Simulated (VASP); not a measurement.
# SnS2 (P-3m1) in VASP: electric field gradients with PBEsol

Aim: the electric field gradients of SnS2 with PBEsol.

Everything below comes from runs of VASP 6.6.1. Logs are shortened: lines on timing, memory, paths and dates and some standing lists are left out, and cuts for length are marked.

### 1 The cell of the first run

Symmetry: P-3m1, No. 164, trigonal system. The conventional cell has a = 3.639 Å, b = 3.639 Å, c = 5.868 Å, α = 90.00°, β = 90.00°, γ = 120.00°. Sn (site symmetry -3m) has 6 S at 2.56 Å within 3.4 Å. Within 3.4 Å of S (site symmetry 3m) lie 3 Sn at 2.56 Å.

### 2 Electric field gradients, PBEsol

Contents of INCAR:

```
SYSTEM = SnS2
ALGO     = Normal         ! electronic algorithm
EDIFF    = 1E-8           ! SCF threshold, eV
ENCUT    = 400            ! plane-wave cutoff, eV
GGA      = PS             ! functional
GGA_COMPAT= .False.      
ISIF     = 2              ! what is computed and relaxed
ISMEAR   = 0              ! smearing method
LASPH    = .True.         ! aspherical terms in the spheres
LCHARG   = .False.        ! write CHGCAR
LEFG     = .True.       
LREAL    = .False.        ! projectors in reciprocal space
LUSENCCL = .False.      
LWAVE    = .False.        ! write WAVECAR
NBANDS   = 180            ! bands
NELM     = 120            ! most SCF steps
PREC     = Accurate       ! precision mode
SIGMA    = 0.01           ! smearing width, eV
```

Contents of KPOINTS:

```
k-points
0
Gamma
  4 4 4
  0 0 0
```

Contents of POSCAR:

```
SnS2
1.0
   -5.4585000000      3.1514664444      5.8680000000
    5.4585000000     -3.1514664444      5.8680000000
    5.4585000000      9.4543993332    -17.6040000000
Sn S
12 24
Direct
    0.0000000000      0.0000000000      0.0000000000
    0.5000000000      0.5000000000      0.0000000000
    0.5000000000      0.0000000000      0.1666666667
    0.0000000000      0.5000000000      0.1666666667
    0.0000000000      0.0000000000      0.3333333333
    0.5000000000      0.5000000000      0.3333333333
    0.5000000000      0.0000000000      0.5000000000
    0.0000000000      0.5000000000      0.5000000000
    0.0000000000      0.0000000000      0.6666666667
    0.5000000000      0.5000000000      0.6666666667
    0.5000000000      0.0000000000      0.8333333333
    0.0000000000      0.5000000000      0.8333333333
    0.4583333334      0.2916666666      0.1666666667
    0.9583333334      0.7916666666      0.1666666667
    0.9583333334      0.2916666666      0.3333333333
    0.4583333334      0.7916666666      0.3333333333
    0.4583333334      0.2916666666      0.5000000000
    0.9583333334      0.7916666666      0.5000000000
    0.9583333334      0.2916666666      0.6666666667
    0.4583333334      0.7916666666      0.6666666667
    0.4583333334      0.2916666666      0.8333333333
    0.9583333334      0.7916666666      0.8333333333
    0.9583333334      0.2916666666      0.0000000000
    0.4583333334      0.7916666666      0.0000000000
    0.5416666666      0.7083333334      0.1666666667
    0.0416666667      0.2083333334      0.1666666667
    0.0416666667      0.7083333334      0.3333333333
    0.5416666666      0.2083333334      0.3333333333
    0.5416666666      0.7083333334      0.5000000000
    0.0416666667      0.2083333334      0.5000000000
    0.0416666667      0.7083333334      0.6666666667
    0.5416666666      0.2083333334      0.6666666667
    0.5416666666      0.7083333334      0.8333333333
    0.0416666667      0.2083333334      0.8333333333
    0.0416666667      0.7083333334      0.0000000000
    0.5416666666      0.2083333334      0.0000000000
```

Potentials or basis: VASP PAW PBE potentials, release 64 (Sn_d, S).

Command:

```console
> cat potpaw_PBE.64/Sn_d/POTCAR potpaw_PBE.64/S/POTCAR > POTCAR
> mpirun -np 1 vasp_std > vasp.out
```

OUTCAR:

```text
SYSTEM = SnS2
   EDIFF = 1E-8
   ENCUT = 400
   GGA = PS
   ISIF = 2
   ISMEAR = 0
   LASPH = .True.
   LREAL = .False.
   NELM = 120
   PREC = Accurate

 ion  position               nearest neighbor table
   1  0.000  0.000  0.000-  23 2.56  35 2.56  33 2.56  13 2.56  26 2.56  22 2.56   6 3.64  10 3.64
                            12 3.64   4 3.64  11 3.64   3 3.64
   2  0.500  0.500  0.000-  24 2.56  36 2.56  34 2.56  14 2.56  21 2.56  25 2.56   5 3.64   9 3.64
                            11 3.64   3 3.64  12 3.64   4 3.64
   3  0.500  0.000  0.167-  28 2.56  25 2.56  13 2.56  35 2.56  15 2.56  24 2.56   6 3.64   5 3.64
                             8 3.64   2 3.64   1 3.64  12 3.64
   4  0.000  0.500  0.167-  27 2.56  14 2.56  26 2.56  36 2.56  16 2.56  23 2.56   5 3.64   6 3.64
                             7 3.64   1 3.64   2 3.64  11 3.64
   5  0.000  0.000  0.333-  14 2.56  15 2.56  27 2.56  17 2.56  30 2.56  25 2.56   4 3.64   3 3.64
                             2 3.64   8 3.64   7 3.64  10 3.64
   6  0.500  0.500  0.333-  13 2.56  16 2.56  28 2.56  26 2.56  18 2.56  29 2.56   3 3.64   4 3.64
                             1 3.64   7 3.64   8 3.64   9 3.64
   7  0.500  0.000  0.500-  17 2.56  29 2.56  27 2.56  19 2.56  16 2.56  32 2.56  12 3.64   4 3.64
                             6 3.64  10 3.64   5 3.64   9 3.64
   8  0.000  0.500  0.500-  18 2.56  30 2.56  28 2.56  20 2.56  31 2.56  15 2.56  11 3.64   3 3.64
                             5 3.64   9 3.64   6 3.64  10 3.64
   9  0.000  0.000  0.667-  34 2.56  19 2.56  31 2.56  29 2.56  21 2.56  18 2.56  12 3.64  11 3.64
[... 29 lines left out ...]
  35  0.042  0.708  0.000-   1 2.56   3 2.56  12 2.56
  36  0.542  0.208  0.000-   2 2.56   4 2.56  11 2.56

  LATTYP: Found a face centered orthorhombic cell.
 ALAT       =    11.7360000000
 B/A-ratio  =     1.0741194425
 C/A-ratio  =     1.8604294479

  Lattice vectors:

 A1 = (  10.9170000000,   6.3029328888,   0.0000000000)
 A2 = (   5.4585000000,   9.4543993332,   5.8680000000)
 A3 = (   5.4585000000,  -3.1514664444,   5.8680000000)

Analysis of symmetry for initial positions (statically):
=====================================================================
 Subroutine PRICEL returns following result:

  LATTYP: Found a hexagonal cell.
 ALAT       =     3.6390000008
 C/A-ratio  =     1.6125309143

  Lattice vectors:

 A1 = (   1.8195000004,   3.1514664450,  -0.0000000012)
 A2 = (   1.8194999998,  -3.1514664447,   0.0000000006)
 A3 = (  -0.0000000005,  -0.0000000009,  -5.8679999982)

  12 primitive cells build up your supercell.

 Routine SETGRP: Setting up the symmetry group for a
 face centered orthorhombic supercell.

 Subroutine GETGRP returns: Found  4 space group operations
 (whereof  4 operations were pure point group operations)
 out of a pool of  8 trial point group operations.

The static configuration has the point symmetry C_2h.

Analysis of symmetry for dynamics (positions and initial velocities):
=====================================================================
 Subroutine PRICEL returns following result:

  LATTYP: Found a hexagonal cell.
 ALAT       =     3.6390000008
 C/A-ratio  =     1.6125309143

  Lattice vectors:

 A1 = (   1.8195000004,   3.1514664450,  -0.0000000012)
 A2 = (   1.8194999998,  -3.1514664447,   0.0000000006)
 A3 = (  -0.0000000005,  -0.0000000009,  -5.8679999982)

  12 primitive cells build up your supercell.

 Routine SETGRP: Setting up the symmetry group for a
 face centered orthorhombic supercell.

 Subroutine GETGRP returns: Found  4 space group operations
 (whereof  4 operations were pure point group operations)
 out of a pool of  8 trial point group operations.

The dynamic configuration has the point symmetry C_2h.

 Subroutine INISYM returns: Found  4 space group operations
 (whereof  4 operations are pure point group operations),
 and found    12 'primitive' translations

[... 101 lines left out ...]
   ISIF   =      2    stress and relaxation
   ISYM   =      2    0-nonsym 1-usesym 2-fastsym
   POTIM  = 0.5000    time-step for ionic-motion
   TEBEG  =    0.0;   TEEND  =   0.0 temperature during run
   PSTRESS=    0.0 pullay stress
   NELECT =     312.0000    total number of electrons
   NUPDOWN=      -1.0000    fix difference up-down
   EMIN   =  10.00;   EMAX   =-10.00  energy-range for DOS
   EFERMI =   0.00;   METHOD = LEGACY
   ISMEAR =     0;   SIGMA  =   0.01  broadening in eV -4-tet -1-fermi 0-gaus
   EFERMI_NEDOS =   21; number of points for ismear=-14 and -15
   IALGO  =     38    algorithm
   IMIX   =      4    mixing-type and parameters
     AMIX     =   0.40;   BMIX     =  1.00
     AMIX_MAG =   1.60;   BMIX_MAG =  1.00
  volume/ion in A,a.u.               =      22.43       151.38
  Fermi-wavevector in a.u.,A,eV,Ry     =   1.192352  2.253218 19.343434  1.421702
  Thomas-Fermi vector in A             =   2.328392
   LORBIT       =      0    0 simple, 1 ext, 2 COOP (PROOUT), +10 PAW based schemes
   GGA     = PS    functional components
   LHFCALC =     F    Hartree Fock is set to
   AEXX    =    0.0000 exact exchange contribution
   IVDW    =     0    specifies the selected vdW correction
   LEPSILON=     F    determine dielectric tensor
   LRPA    =     F    only Hartree local field effects (RPA)
 non-spin polarized calculation
 Gauss-broadening in eV      SIGMA  =   0.01
  energy-cutoff  :      400.00
  volume of cell :      807.54
 maximum number of plane-waves:     14744
   NGX = 29   NGY = 29   NGZ = 67

 number of electron     312.0000021 magnetization

 Free energy of the ion-electron system (eV)
  ---------------------------------------------------
  ext. energy  EPLUGINS =         0.00000000
  ---------------------------------------------------
  free energy    TOTEN  =      -171.19656561 eV

  energy without entropy =     -171.19656561  energy(sigma->0) =     -171.19656561

 E-fermi :   4.8519     XC(G=0):  -9.8599

 val. band max:        4.7402364058   @ k =   0.0000   0.0000   0.5000
 cond. band min:       6.1182067096   @ k =   0.2500   0.2500   0.2500
 fundamental gap:      1.3779703038
 Fermi energy:         4.8518538374

 k-point     1 :       0.0000    0.0000    0.0000
  band No.  band energies     occupation
      1     -16.2121      2.00000
      2     -16.2121      2.00000
      3     -16.2118      2.00000
      4     -16.1670      2.00000
      5     -16.1670      2.00000
      6     -16.1670      2.00000
[... 4093 lines left out ...]
    167       7.7827      0.00000
    168       7.8237      0.00000
 [bands above 168 left out]

------------------------ aborting loop because EDIFF is reached ----------------------------------------

  FORCE on cell =-STRESS in cart. coord.  units (eV):
  Direction    XX          YY          ZZ          XY          YZ          ZX
  --------------------------------------------------------------------------------------
  -------------------------------------------------------------------------------------
  Total        5.2082017      5.2065851      6.2095270     -0.0014000      0.0005904     -0.0010226
  in kB       10.3331393     10.3299318     12.3197816     -0.0027777      0.0011714     -0.0020288
  external PRESSURE =      10.9942842 kB  Pullay stress =       0.0000000 kB

 VOLUME and BASIS-vectors are now :
 -----------------------------------------------------------------------------
  energy-cutoff  :      400.00
  volume of cell :      807.54
      direct lattice vectors                 reciprocal lattice vectors
    -5.458500000  3.151466444  5.868000000     0.000000000  0.158656298  0.085207907
     5.458500000 -3.151466444  5.868000000     0.137400385  0.079328149  0.085207907
     5.458500000  9.454399333-17.604000000     0.045800128  0.079328149  0.000000000

 POSITION                                       TOTAL-FORCE (eV/Angst)
 -----------------------------------------------------------------------------------
      0.00000      0.00000      0.00000         0.000000     -0.000000     -0.000000
      0.00000      0.00000      5.86800         0.000000     -0.000000     -0.000000
     -1.81950      3.15147     -0.00000        -0.000000     -0.000000     -0.000000
      3.63900      0.00000     -0.00000        -0.000000     -0.000000     -0.000000
      1.81950      3.15147     -5.86800         0.000000     -0.000000     -0.000000
      1.81950      3.15147      0.00000         0.000000      0.000000     -0.000000
[... 28 lines left out ...]
      3.63900     -2.10098      4.40100        -0.000016      0.000010     -0.101359
     -1.81950      1.05049      4.40100        -0.000016      0.000010     -0.101359
 -----------------------------------------------------------------------------------
    total drift:                                0.000002     -0.000001     -0.000002

  FREE ENERGIE OF THE ION-ELECTRON SYSTEM (eV)
  ---------------------------------------------------
  free  energy   TOTEN  =      -171.1965656056 eV

  energy  without entropy=     -171.1965656056  energy(sigma->0) =     -171.19656561

 Electric field gradients (V/A^2)
---------------------------------------------------------------------
 ion       V_xx      V_yy      V_zz      V_xy      V_xz      V_yz
---------------------------------------------------------------------
   1      -5.209    -5.211    10.420    -0.002    -0.001    -0.004
   2      -5.209    -5.211    10.420    -0.002    -0.001    -0.004
   3      -5.210    -5.209    10.418     0.001    -0.001    -0.004
   4      -5.210    -5.209    10.418     0.001    -0.001    -0.004
   5      -5.210    -5.209    10.418     0.001    -0.001    -0.004
   6      -5.210    -5.209    10.418     0.001    -0.001    -0.004
[... 28 lines left out ...]
  35      21.937    21.939   -43.875     0.002     0.001    -0.002
  36      21.937    21.939   -43.875     0.002     0.001    -0.002
---------------------------------------------------------------------

 Electric field gradients after diagonalization (V/A^2)
 (convention: |V_zz| > |V_xx| > |V_yy|)
----------------------------------------------------------------------
 ion       V_xx      V_yy      V_zz     asymmetry (V_yy - V_xx)/ V_zz
----------------------------------------------------------------------
   1      -5.212    -5.208    10.420       0.000
   2      -5.212    -5.208    10.420       0.000
   3      -5.210    -5.208    10.418       0.000
   4      -5.210    -5.208    10.418       0.000
   5      -5.210    -5.208    10.418       0.000
   6      -5.210    -5.208    10.418       0.000
[... 28 lines left out ...]
  35      21.940    21.936   -43.875       0.000
  36      21.940    21.936   -43.875       0.000
----------------------------------------------------------------------

           NMR quadrupolar parameters

 Cq : quadrupolar parameter    Cq=e*Q*V_zz/h
 eta: asymmetry parameters     (V_yy - V_xx)/ V_zz
 Q  : nuclear electric quadrupole moment in mb (millibarn)
----------------------------------------------------------------------
 ion       Cq(MHz)       eta       Q (mb)
----------------------------------------------------------------------
   1       0.025       0.000       1.000
   2       0.025       0.000       1.000
   3       0.025       0.000       1.000
   4       0.025       0.000       1.000
   5       0.025       0.000       1.000
   6       0.025       0.000       1.000
[... 28 lines left out ...]
  35      -0.106       0.000       1.000
  36      -0.106       0.000       1.000
----------------------------------------------------------------------
```

Wall time 14 min (1 × NVIDIA H100 80GB with 1 thread of Intel Xeon Platinum 8481C at 2.70GHz (Sapphire Rapids), shared host); peak memory 2.6 GiB.

Results:

| Property | Result |
| --- | --- |
| Free energy | -171.1966 eV |
| Pressure | 1.1 GPa |
| Largest force | 0.101 eV/Å |
| Band gap on the k mesh | 1.38 eV |
| Largest electric field gradient by atom | Sn +10.4; S -43.9 V/Å² |

Forces in eV/Å, atoms in the order of the input:
```
Sn   0.000  0.000  0.000
Sn   0.000  0.000  0.000
Sn   0.000  0.000  0.000
Sn   0.000  0.000  0.000
Sn   0.000  0.000  0.000
Sn   0.000  0.000  0.000
Sn   0.000  0.000  0.000
Sn   0.000  0.000  0.000
Sn   0.000  0.000  0.000
Sn   0.000  0.000  0.000
Sn   0.000  0.000  0.000
Sn   0.000  0.000  0.000
S    0.000  0.000  0.101
S    0.000  0.000  0.101
S    0.000  0.000  0.101
S    0.000  0.000  0.101
S    0.000  0.000  0.101
S    0.000  0.000  0.101
S    0.000  0.000  0.101
S    0.000  0.000  0.101
S    0.000  0.000  0.101
S    0.000  0.000  0.101
S    0.000  0.000  0.101
S    0.000  0.000  0.101
S    0.000  0.000 -0.101
S    0.000  0.000 -0.101
S    0.000  0.000 -0.101
S    0.000  0.000 -0.101
S    0.000  0.000 -0.101
S    0.000  0.000 -0.101
S    0.000  0.000 -0.101
S    0.000  0.000 -0.101
S    0.000  0.000 -0.101
S    0.000  0.000 -0.101
S    0.000  0.000 -0.101
S    0.000  0.000 -0.101
```

Electric field gradients, principal values (V/Å²):
```tsv
atom	least	middle	greatest (by size)
1 Sn	-5.208	-5.212	10.420
2 Sn	-5.208	-5.212	10.420
3 Sn	-5.208	-5.210	10.418
4 Sn	-5.208	-5.210	10.418
5 Sn	-5.208	-5.210	10.418
6 Sn	-5.208	-5.210	10.418
7 Sn	-5.208	-5.212	10.420
8 Sn	-5.208	-5.212	10.420
9 Sn	-5.208	-5.210	10.418
10 Sn	-5.208	-5.210	10.418
11 Sn	-5.208	-5.210	10.418
12 Sn	-5.208	-5.210	10.418
13 S	21.936	21.940	-43.876
14 S	21.936	21.940	-43.876
15 S	21.935	21.940	-43.876
16 S	21.935	21.940	-43.876
17 S	21.936	21.940	-43.875
18 S	21.936	21.940	-43.875
19 S	21.936	21.940	-43.876
20 S	21.936	21.940	-43.876
21 S	21.935	21.940	-43.876
22 S	21.935	21.940	-43.876
23 S	21.936	21.940	-43.875
24 S	21.936	21.940	-43.875
25 S	21.935	21.940	-43.876
26 S	21.935	21.940	-43.876
27 S	21.936	21.940	-43.876
28 S	21.936	21.940	-43.876
29 S	21.936	21.940	-43.875
30 S	21.936	21.940	-43.875
31 S	21.935	21.940	-43.876
32 S	21.935	21.940	-43.876
33 S	21.936	21.940	-43.876
34 S	21.936	21.940	-43.876
35 S	21.936	21.940	-43.875
36 S	21.936	21.940	-43.875
```

Caveat: without QUAD_EFG the Cq values of the log hold for a quadrupole moment of 1 mb, not for the nuclei; the PAW data sets were made with another functional, which shifts forces and pressure a little; spin-orbit coupling is left out, which moves the levels of the heavy elements.
